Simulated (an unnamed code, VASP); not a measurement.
Two plane-wave programs on TiAl3F

```
CELL_PARAMETERS angstrom
5.15083 0.00000 0.00000
0.00000 5.15083 0.00000
0.00000 0.00000 5.15083
ATOMIC_POSITIONS crystal
Ti 0.50000 0.50000 0.50000
Al 0.00000 0.50000 0.50000
Al 0.50000 0.00000 0.50000
Al 0.50000 0.50000 0.00000
F 0.00000 0.00000 0.00000
```

Alike in both runs: functional PBE; k mesh 8 × 8 × 8; occupations gaussian, width 0.1 eV; collinear spin.

The unnamed code relaxed the structure, and its values are those at the end. VASP's run is a single point on that final structure, the one shown.

```csv
,VASP,unnamed code
version,VASP 6.6.1,unnamed code
potentials or method,"VASP PAW PBE potentials, release 64 (Ti_sv, Al, F)","scalar-relativistic, plane waves, PAW"
plane-wave cutoff (eV),520,420
valence electrons in the cell,28,28
```

The unnamed code gave:

```
gap on the k mesh at the Fermi level (eV)                     : none
pressure (GPa)                                                : 0.0
net moment per atom (μB)                                      : 0.80
size of the moment on the site where the two differ most (μB) : 1.51
```

Task: Estimate VASP's values.

Result: gap on the k mesh at the Fermi level (eV): none; pressure (GPa): 0.0; net moment per atom (μB): 0.80; size of the moment on the site where the two differ most (μB): 1.64.

Site moments also hang on the region over which each program counts them. A gap of «none» marks a metal or a gap that the smearing closes.

Time and hardware:

- unnamed code: 55 s of wall time on 1 thread of an Intel Xeon Platinum 8259CL (Skylake/Cascade Lake), started by `dft run input.yaml --threads 1 --pin off --max-ram 2560MiB --backend cpu --events-out ev --progress --plain --runs-dir out`.

Each run was timed once on a shared host, so it is rough. The unnamed code's time covers its whole relaxation, of 3 steps. The unnamed code was a development build.
